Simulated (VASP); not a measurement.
The system is ScGa3.

```
Sc Ga
1.0
     4.09500    0.00000    0.00000
     0.00000    4.09500    0.00000
     0.00000    0.00000    4.09500
Sc Ga
1 3
Direct
  0.00000 0.00000 0.00000
  0.00000 0.50000 0.50000
  0.50000 0.00000 0.50000
  0.50000 0.50000 0.00000
```

```yaml
Program: VASP 6.6.1
Task: relaxation of volume and atoms at fixed shape
Functional: LDA
Potentials_or_basis: VASP PAW LDA potentials, release 64 (Sc_sv, Ga_d)
Cutoff: 500 eV
k_mesh: 6 × 6 × 6
Occupations: gaussian, width 0.05 eV
Spin: no spin polarisation
```

At the start: pressure -5.3 GPa; volume 17.17 Å³/atom.

Problem. How do energy, volume and symmetry change on relaxing?

Solution. Over 3 steps the energy falls by 19.0 meV/atom and the volume is 16.08 Å³/atom (-6.4 %); space group Pm-3m (No. 221, to 0.1 Å) before and after.

The path:
| step | energy change (eV) | largest force (eV/Å) | pressure (GPa) | volume (Å³) |
| --- | --- | --- | --- | --- |
| 1 | 0.0000 | 0.0000 | -5.33 | 68.67 |
| 2 | -0.0698 | 0.0000 | 1.68 | 63.15 |
| 3 | -0.0759 | 0.0000 | 0.00 | 64.30 |

Final structure:
```
CELL_PARAMETERS angstrom
4.00625 0.00000 0.00000
0.00000 4.00625 0.00000
0.00000 0.00000 4.00625
ATOMIC_POSITIONS crystal
Sc 0.00000 0.00000 0.00000
Ga 0.00000 0.50000 0.50000
Ga 0.50000 0.00000 0.50000
Ga 0.50000 0.50000 0.00000
```

Run time: the LDA cell relaxation behind this (4 atoms in its input) took 53 s of wall time on one MPI rank of Intel Xeon 8481C. The command was `mpirun -np 1 vasp_std > vasp.out`. The host was shared with other jobs, which can slow a run.
